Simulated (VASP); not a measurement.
# Hf7N (R-3) in VASP: single point with PBE

Aim: the single point of Hf7N with PBE.

Program: VASP 6.6.1. These are calculated values, not measurements. Logs are shortened: lines on timing, memory, paths and dates and some standing lists are left out, and cuts for length are marked.

## Step 1: The cell of the first run

Symmetry: R-3, No. 148, trigonal system. The conventional cell has a = 8.446 Å, b = 8.446 Å, c = 7.838 Å, α = 90.00°, β = 90.00°, γ = 120.00°. Hf (site symmetry 1) has 1 N at 2.24 Å within 3.0 Å. Within 4.2 Å of Hf (site symmetry -3) lie 12 Hf at 3.18 to 3.20 Å and 2 N at 3.92 Å. N (site symmetry -3) has 6 Hf at 2.24 Å within 3.0 Å.

## Step 2: Single point, PBE

Contents of INCAR:

```
SYSTEM = Hf7N
PREC = Accurate
ENCUT = 520
EDIFF = 1E-7
ISMEAR = 0
SIGMA = 0.1
LREAL = .FALSE.
LASPH = .TRUE.
NELM = 80
ALGO = Normal
ISIF = 2
LWAVE = .FALSE.
LCHARG = .FALSE.
GGA = PE
NBANDS = 48
```

Contents of KPOINTS:

```
Automatic mesh
0
G
  6 6 6
  0 0 0
```

Contents of POSCAR:

```
Hf7N
1.0
    4.2228813163      2.4380816647      2.6125971924
   -4.2228813163      2.4380816647      2.6125971924
    0.0000000000     -4.8761633294      2.6125971924
Hf N
7 1
Direct
    0.2192487574      0.3498297431      0.9264803378
    0.9264803378      0.2192487574      0.3498297431
    0.6501702569      0.0735196622      0.7807512426
    0.0735196622      0.7807512426      0.6501702569
    0.7807512426      0.6501702569      0.0735196622
    0.3498297431      0.9264803378      0.2192487574
    0.5000000000      0.5000000000      0.5000000000
    0.0000000000      0.0000000000      0.0000000000
```

Potentials or basis: VASP PAW PBE potentials, release 64 (Hf_pv, N).

Run with:

```
$ cat potpaw_PBE.64/Hf_pv/POTCAR potpaw_PBE.64/N/POTCAR > POTCAR
$ mpirun -np 1 vasp_std > vasp.out
```

OUTCAR:

```text
SYSTEM = Hf7N
   PREC = Accurate
   ENCUT = 520
   EDIFF = 1E-7
   ISMEAR = 0
   LREAL = .FALSE.
   LASPH = .TRUE.
   NELM = 80
   ISIF = 2
   GGA = PE

 ion  position               nearest neighbor table
   1  0.219  0.350  0.926-   8 2.24   2 3.17   6 3.17   3 3.17   4 3.17   5 3.17   7 3.18   4 3.18
                             3 3.18   7 3.20   2 3.23   6 3.23   5 3.29
   2  0.926  0.219  0.350-   8 2.24   1 3.17   6 3.17   3 3.17   5 3.17   4 3.17   7 3.18   3 3.18
                             5 3.18   7 3.20   1 3.23   6 3.23   4 3.29
   3  0.650  0.074  0.781-   8 2.24   5 3.17   4 3.17   2 3.17   1 3.17   6 3.17   7 3.18   2 3.18
                             1 3.18   7 3.20   4 3.23   5 3.23   6 3.29
   4  0.074  0.781  0.650-   8 2.24   5 3.17   3 3.17   6 3.17   1 3.17   2 3.17   7 3.18   6 3.18
                             1 3.18   7 3.20   5 3.23   3 3.23   2 3.29
   5  0.781  0.650  0.074-   8 2.24   4 3.17   3 3.17   6 3.17   2 3.17   1 3.17   7 3.18   2 3.18
                             6 3.18   7 3.20   4 3.23   3 3.23   1 3.29
   6  0.350  0.926  0.219-   8 2.24   1 3.17   2 3.17   4 3.17   5 3.17   3 3.17   7 3.18   4 3.18
                             5 3.18   7 3.20   2 3.23   1 3.23   3 3.29
   7  0.500  0.500  0.500-   1 3.18   5 3.18   3 3.18   6 3.18   2 3.18   4 3.18   5 3.20   1 3.20
                             4 3.20   2 3.20   6 3.20   3 3.20
   8  0.000  0.000  0.000-   1 2.24   5 2.24   4 2.24   2 2.24   3 2.24   6 2.24

  LATTYP: Found a trigonal (rhomboedric) cell.
 ALAT       =     5.5319646515
 COS(alpha) =    -0.1654374097

  Lattice vectors:

 A1 = (   4.2228813163,   2.4380816647,   2.6125971924)
 A2 = (  -4.2228813163,   2.4380816647,   2.6125971924)
 A3 = (   0.0000000000,  -4.8761633294,   2.6125971924)

Analysis of symmetry for initial positions (statically):
=====================================================================
 Subroutine PRICEL returns:
 Original cell was already a primitive cell.

 Routine SETGRP: Setting up the symmetry group for a
 trigonal (rhombohedral) supercell.

 Subroutine GETGRP returns: Found  6 space group operations
 (whereof  6 operations were pure point group operations)
 out of a pool of 12 trial point group operations.

The static configuration has the point symmetry S_6 .

Analysis of symmetry for dynamics (positions and initial velocities):
=====================================================================
 Subroutine PRICEL returns:
 Original cell was already a primitive cell.

 Routine SETGRP: Setting up the symmetry group for a
 trigonal (rhombohedral) supercell.

 Subroutine GETGRP returns: Found  6 space group operations
 (whereof  6 operations were pure point group operations)
 out of a pool of 12 trial point group operations.

The dynamic configuration has the point symmetry S_6 .

 Subroutine INISYM returns: Found  6 space group operations
 (whereof  6 operations are pure point group operations),
 and found     1 'primitive' translations

----------------------------------------------------------------------------------------

                                     Primitive cell

  volume of cell :     161.3916

  direct lattice vectors                    reciprocal lattice vectors
     4.222881316  2.438081665  2.612597192     0.118402570  0.068359756  0.127586960
    -4.222881316  2.438081665  2.612597192    -0.118402570  0.068359756  0.127586960
     0.000000000 -4.876163329  2.612597192     0.000000000 -0.136719511  0.127586960

  length of vectors
     5.531964651  5.531964651  5.531964651     0.187004431  0.187004431  0.187004431

  position of ions in fractional coordinates (direct lattice)
     0.219248757  0.349829743  0.926480338
     0.926480338  0.219248757  0.349829743
     0.650170257  0.073519662  0.780751243
     0.073519662  0.780751243  0.650170257
     0.780751243  0.650170257  0.073519662
     0.349829743  0.926480338  0.219248757
     0.500000000  0.500000000  0.500000000
     0.000000000  0.000000000  0.000000000

  ion indices of the primitive-cell ions
   primitive index   ion index
                 1           1
                 2           2
                 3           3
                 4           4
                 5           5
                 6           6
                 7           7
                 8           8

----------------------------------------------------------------------------------------

 KPOINTS: Automatic mesh

Automatic generation of k-mesh.
 Grid dimensions read from file:
 generate k-points for:    6    6    6

 Generating k-lattice:

  Cartesian coordinates                     Fractional coordinates (reciprocal lattice)
     0.019733762  0.011393293  0.021264493     0.166666667  0.000000000 -0.000000000
    -0.019733762  0.011393293  0.021264493     0.000000000  0.166666667 -0.000000000
     0.000000000 -0.022786585  0.021264493    -0.000000000 -0.000000000  0.166666667

  Length of vectors
     0.031167405  0.031167405  0.031167405

  Shift w.r.t. Gamma in fractional coordinates (k-lattice)
     0.000000000  0.000000000  0.000000000

 Subroutine IBZKPT returns following result:
 ===========================================

 Found     40 irreducible k-points:

 Following reciprocal coordinates:
            Coordinates               Weight
  0.000000  0.000000  0.000000      1.000000
  0.166667 -0.000000  0.000000      6.000000
  0.333333  0.000000  0.000000      6.000000
  0.500000  0.000000  0.000000      3.000000
  0.166667  0.166667  0.000000      6.000000
  0.333333  0.166667  0.000000      6.000000
[... 16 lines left out ...]
  0.333333  0.333333  0.166667      6.000000
  0.500000  0.333333  0.166667      6.000000
 [... further k-points ...]
   k-points           NKPTS =     40   k-points in BZ     NKDIM =     40   number of bands    NBANDS=     48
   number of dos      NEDOS =    301   number of ions     NIONS =      8
   total plane-waves  NPLWV =  74088
   dimension x,y,z NGX =    42 NGY =   42 NGZ =   42
   dimension x,y,z NGXF=    84 NGYF=   84 NGZF=   84
   ions per type =               7   1
   NGX,Y,Z   is equivalent  to a cutoff of  12.62, 12.62, 12.62 a.u.
   NGXF,Y,Z  is equivalent  to a cutoff of  25.24, 25.24, 25.24 a.u.
 SYSTEM =  Hf7N
   PREC   = accura    normal or accurate (medium, high low for compatibility)
   ISTART =      0    job   : 0-new  1-cont  2-samecut
   ICHARG =      2    charge: 1-file 2-atom 10-const
   ISPIN  =      1    spin polarized calculation?
   LNONCOLLINEAR =      F non collinear calculations
   LSORBIT =      F    spin-orbit coupling
   LASPH  =      T    aspherical Exc in radial PAW
   ENCUT  =  520.0 eV  38.22 Ry    6.18 a.u.  10.29 10.29 10.29*2*pi/ulx,y,z
   NELM   =     80;   NELMIN=  2; NELMDL= -5     # of ELM steps
   EDIFF  = 0.1E-06   stopping-criterion for ELM
   LREAL  =      F    real-space projection
   EDIFFG = 0.1E-05   stopping-criterion for IOM
   NSW    =      0    number of steps for IOM
   IBRION =     -1    ionic relax: 0-MD 1-quasi-New 2-CG
   NFREE  =      0    steps in history (QN), initial steepest desc. (CG)
   ISIF   =      2    stress and relaxation
   ISYM   =      2    0-nonsym 1-usesym 2-fastsym
   POTIM  = 0.5000    time-step for ionic-motion
   TEBEG  =    0.0;   TEEND  =   0.0 temperature during run
   PSTRESS=    0.0 pullay stress
   NELECT =      75.0000    total number of electrons
   NUPDOWN=      -1.0000    fix difference up-down
   EMIN   =  10.00;   EMAX   =-10.00  energy-range for DOS
   EFERMI =   0.00;   METHOD = LEGACY
   ISMEAR =     0;   SIGMA  =   0.10  broadening in eV -4-tet -1-fermi 0-gaus
   EFERMI_NEDOS =   21; number of points for ismear=-14 and -15
   IALGO  =     38    algorithm
   IMIX   =      4    mixing-type and parameters
     AMIX     =   0.40;   BMIX     =  1.00
     AMIX_MAG =   1.60;   BMIX_MAG =  1.00
  volume/ion in A,a.u.               =      20.17       136.14
  Fermi-wavevector in a.u.,A,eV,Ry     =   1.268046  2.396259 21.877357  1.607940
  Thomas-Fermi vector in A             =   2.401162
   LORBIT       =      0    0 simple, 1 ext, 2 COOP (PROOUT), +10 PAW based schemes
   GGA     = PE    functional components
   LHFCALC =     F    Hartree Fock is set to
   AEXX    =    0.0000 exact exchange contribution
   IVDW    =     0    specifies the selected vdW correction
   LEPSILON=     F    determine dielectric tensor
   LRPA    =     F    only Hartree local field effects (RPA)
 non-spin polarized calculation
 Gauss-broadening in eV      SIGMA  =   0.10
  energy-cutoff  :      520.00
  volume of cell :      161.39
 maximum number of plane-waves:      4389
 NGX is ok and might be reduce to    42

 number of electron      75.0000000 magnetization

 Free energy of the ion-electron system (eV)
  ---------------------------------------------------
  ext. energy  EPLUGINS =         0.00000000
  ---------------------------------------------------
  free energy    TOTEN  =       -81.11796150 eV

  energy without entropy =      -81.07796718  energy(sigma->0) =      -81.09796434

 E-fermi :   4.8604     XC(G=0): -11.3791

 val. band max:        4.8594220574   @ k =   0.0000   0.0000   0.0000
 cond. band min:       4.8708397682   @ k =   0.3333   0.3333   0.0000
 fundamental gap:      0.0114177108
 Fermi energy:         4.8603768774

 k-point     1 :       0.0000    0.0000    0.0000
  band No.  band energies     occupation
      1     -25.9646      2.00000
      2     -25.8118      2.00000
      3     -25.8064      2.00000
      4     -25.8064      2.00000
      5     -25.7878      2.00000
      6     -25.7878      2.00000
[... 40 lines left out ...]
     47       7.5038      0.00000
     48       7.5042      0.00000

 k-point     2 :       0.1667   -0.0000    0.0000
  band No.  band energies     occupation
      1     -25.9681      2.00000
      2     -25.8429      2.00000
      3     -25.8120      2.00000
      4     -25.7772      2.00000
      5     -25.7691      2.00000
      6     -25.7458      2.00000
[... 1114 lines left out ...]
 k-point    24 :       0.5000    0.3333    0.1667
  band No.  band energies     occupation
      1     -25.9080      2.00000
      2     -25.8840      2.00000
      3     -25.8059      2.00000
      4     -25.7899      2.00000
      5     -25.7606      2.00000
      6     -25.7464      2.00000
[... 40 lines left out ...]
     47       7.3345      0.00000
     48       7.5613      0.00000

 [... further k-points ...]
[... 5 lines left out ...]
  --------------------------------------------------------------------------------------
  -------------------------------------------------------------------------------------
  Total       -0.7231472     -0.7231472     -0.6996438     -0.0000003      0.0000000      0.0000000
  in kB       -7.1788766     -7.1788766     -6.9455512     -0.0000034      0.0000000      0.0000000
  external PRESSURE =      -7.1011014 kB  Pullay stress =       0.0000000 kB

 VOLUME and BASIS-vectors are now :
 -----------------------------------------------------------------------------
  energy-cutoff  :      520.00
  volume of cell :      161.39
      direct lattice vectors                 reciprocal lattice vectors
     4.222881316  2.438081665  2.612597192     0.118402570  0.068359756  0.127586960
    -4.222881316  2.438081665  2.612597192    -0.118402570  0.068359756  0.127586960
     0.000000000 -4.876163329  2.612597192     0.000000000 -0.136719511  0.127586960

 POSITION                                       TOTAL-FORCE (eV/Angst)
 -----------------------------------------------------------------------------------
     -0.55143     -3.13021      3.90729         0.018664     -0.045889     -0.038475
      2.98656      1.08755      3.90729         0.030408      0.039108     -0.038475
      2.43513     -2.04266      3.93050         0.049073     -0.006780      0.038475
     -2.98656     -1.08755      3.93050        -0.030408     -0.039108      0.038475
      0.55143      3.13021      3.93050        -0.018664      0.045889      0.038475
     -2.43513      2.04266      3.90729        -0.049073      0.006780     -0.038475
      0.00000      0.00000      3.91890         0.000000      0.000000      0.000000
      0.00000      0.00000      0.00000         0.000000      0.000000      0.000000
 -----------------------------------------------------------------------------------
    total drift:                                0.000000     -0.000000     -0.000000

  FREE ENERGIE OF THE ION-ELECTRON SYSTEM (eV)
  ---------------------------------------------------
  free  energy   TOTEN  =       -81.1179615049 eV

  energy  without entropy=      -81.0779671834  energy(sigma->0) =      -81.09796434
```

Wall time 8.7 min (1 thread of Intel Xeon Platinum 8488C (Sapphire Rapids), shared host); peak memory 0.39 GiB.

What came out:

```
Free energy            : -81.1180 eV
Pressure               : -0.7 GPa
Largest force          : 0.063 eV/Å
Band gap on the k mesh : zero (an odd number of electrons rules out a gap without spin polarisation)
```

Forces in eV/Å, atoms in the order of the input:
```
Hf   0.019 -0.046 -0.038
Hf   0.030  0.039 -0.038
Hf   0.049 -0.007  0.038
Hf  -0.030 -0.039  0.038
Hf  -0.019  0.046  0.038
Hf  -0.049  0.007 -0.038
Hf   0.000  0.000  0.000
N    0.000  0.000  0.000
```

Levels at points of the mesh, in eV from the Fermi level:
```
           k point  band 33  band 34  band 35  band 36  band 37  band 38  band 39  band 40  band 41  band 42
(0.00, 0.00, 0.00)    -0.95    -0.95    -0.71    -0.23    -0.23    -0.03    -0.03     0.00     0.54     0.54
(0.50, 0.00, 0.00)    -1.14    -1.02    -0.30    -0.26    -0.13     0.06     0.16     0.35     0.85     0.92
(0.50, 0.50, 0.00)    -0.99    -0.81    -0.78    -0.34    -0.24     0.04     0.14     0.49     0.56     1.17
(0.50, 0.50, 0.50)    -1.15    -1.15    -0.95    -0.88    -0.88    -0.62     0.53     0.66     0.66     1.02
```

Caveat: spin-orbit coupling is left out, which moves the levels of the heavy elements.
